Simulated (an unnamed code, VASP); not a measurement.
**One calculation of LuAlN2, two programs**

File POSCAR:

```
LuAlN2
1.0
    3.1061834850      0.0000000000      0.0000000000
    0.0000000000      3.1061834850      0.0000000000
    0.0000000000      0.0000000000      4.3868750297
Al N Lu
1 2 1
Direct
    0.0000000000      0.0000000000      0.0000000000
    0.0000000000      0.0000000000      0.5000000000
    0.5000000000      0.5000000000      0.0000000000
    0.5000000000      0.5000000000      0.5000000000
```

File INCAR.step1:

```
PREC     = Accurate       # precision mode
ENCUT    = 520            # plane-wave cutoff, eV
ISMEAR   = 0              # smearing method
SIGMA    = 0.01           # smearing width, eV
LREAL    = False          # projectors in reciprocal space
LASPH    = True           # aspherical terms in the spheres
NELM     = 100            # most SCF steps
NBANDS   = 27             # bands
GGA      = PE             # functional
ALGO     = Normal         # electronic algorithm
EDIFF    = 1E-4           # SCF threshold, eV
LWAVE    = True           # write WAVECAR
LCHARG   = False          # write CHGCAR
```

The input INCAR.step2:

```
PREC     = Accurate       # precision mode
ENCUT    = 520            # plane-wave cutoff, eV
EDIFF    = 1E-6           # SCF threshold, eV
ISMEAR   = 0              # smearing method
SIGMA    = 0.01           # smearing width, eV
LREAL    = False          # projectors in reciprocal space
LASPH    = True           # aspherical terms in the spheres
NELM     = 100            # most SCF steps
ALGO     = Normal         # electronic algorithm
ISIF     = 2              # what is computed and relaxed
LWAVE    = False          # write WAVECAR
LCHARG   = True           # write CHGCAR
METAGGA  = R2SCAN         # meta-GGA
LMIXTAU  = True         
LELF     = True           # ELF
LVHAR    = True         
NBANDS   = 27             # bands
ISTART   = 1
```

File KPOINTS:

```
regular mesh
0
Gamma
  6 6 6
```

Input for the unnamed code:

```yaml
crystal:
  lattice:
    - [3.106183485, 0.0, 0.0]
    - [0.0, 3.106183485, 0.0]
    - [0.0, 0.0, 4.3868750297]
  atoms:
    - { symbol: Al, position: [0.0, 0.0, 0.0] }
    - { symbol: "N", position: [0.0, 0.0, 0.5] }
    - { symbol: Lu, position: [0.5, 0.5, 0.5] }
    - { symbol: "N", position: [0.5, 0.5, 0.0] }
kpoints:
  mp_grid: { grid: [6, 6, 6] }
hamiltonian:
  xc: r2scan
scf:
  occupations: { method: fixed }
  n_extra_bands: 5
output:
  forces: true
  stress: true
  eigenvalues: true
```

Alike in both runs: task single point; functional r2SCAN; k mesh 6 × 6 × 6; no spin polarisation.

|  | VASP | unnamed code |
| --- | --- | --- |
| version | VASP 6.6.1 | unnamed code |
| potentials or method | VASP PAW PBE potentials, release 64 (Al, N, Lu) | plane waves, PAW |
| plane-wave cutoff (eV) | 520 | 500 |
| occupations | gaussian, width 0.01 eV | fixed |
| valence electrons in the cell | 38 | 38 |

VASP gave:

| Quantity | Value |
| --- | --- |
| gap on the k mesh at the Fermi level (eV) | 0.65 |
| pressure (GPa) | 16.0 |

Question: What did the unnamed code give for the same quantities?

Answer: gap on the k mesh at the Fermi level (eV): 0.63; pressure (GPa): 14.5.

VASP's potentials were made for PBE, not for r2SCAN.

Neither program's run includes spin-orbit coupling.

Run times:

|  | unnamed code | VASP |
| --- | --- | --- |
| wall time | 3.9 s | not given |
| run on | 2 threads | 1 core |
| processor | Arm Neoverse V1 | Intel Xeon 8259CL |
| launch command | `dft run input.yaml --threads 2 --pin off --max-ram 2764MiB --backend cpu --events-out ev --progress --plain --runs-dir out` | `mpirun -np 1 vasp_std > vasp.out` |

Each run was timed once on a shared host, so it is rough. A run may also have computed things that aren't shown. The unnamed code was a development build.
